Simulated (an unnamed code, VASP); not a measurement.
# AlGaN: VASP beside the unnamed code

```
Al Ga N
1.0
     3.44636    0.00000    0.00000
     0.00000    3.44636    0.00000
     0.00000    0.00000    3.84492
Al Ga N
1 1 1
Direct
  0.00000 0.00000 0.00000
  0.50000 0.50000 0.00000
  0.00000 0.00000 0.50000
```

Alike in both runs: task relaxation of cell and atoms; functional PBE; k mesh 6 × 6 × 4; occupations gaussian, width 0.1 eV; no spin polarisation.

```csv
,VASP,unnamed code
version,VASP 6.6.1,unnamed code
potentials or method,"VASP PAW PBE potentials, release 64 (Al, Ga_d, N), cutoff 600 eV","scalar-relativistic, plane waves, PAW"
valence electrons in the cell,21,21
```

VASP gave:

| Property | Result |
| --- | --- |
| gap on the k mesh at the Fermi level, each at its own relaxed structure (eV) | none |
| relaxed volume (Å³/atom) | 18.41 |
| relaxed cell length with the largest relative difference (Å) | 3.963 |

Q: Estimate the unnamed code's values.

A: gap on the k mesh at the Fermi level, each at its own relaxed structure (eV): none; relaxed volume (Å³/atom): 18.50; relaxed cell length with the largest relative difference (Å): 3.973.

A gap of «none» marks a metal or a gap that the smearing closes.

The k mesh is coarse, so the values compare programs but aren't converged. Noted on VASP's run: the volume moved by over 15 %.

Time and hardware:

- unnamed code: 30 s of wall time on 1 thread of an Intel Xeon at 2.5 GHz (Skylake/Cascade Lake), started by `dft run input.yaml --threads 1 --pin off --max-ram 2560MiB --backend cpu --events-out ev --progress --plain --runs-dir out`.

Each run was timed once on a host shared with other jobs, which can slow it. The unnamed code's time covers its whole relaxation, of 9 steps. The unnamed code was a development build.
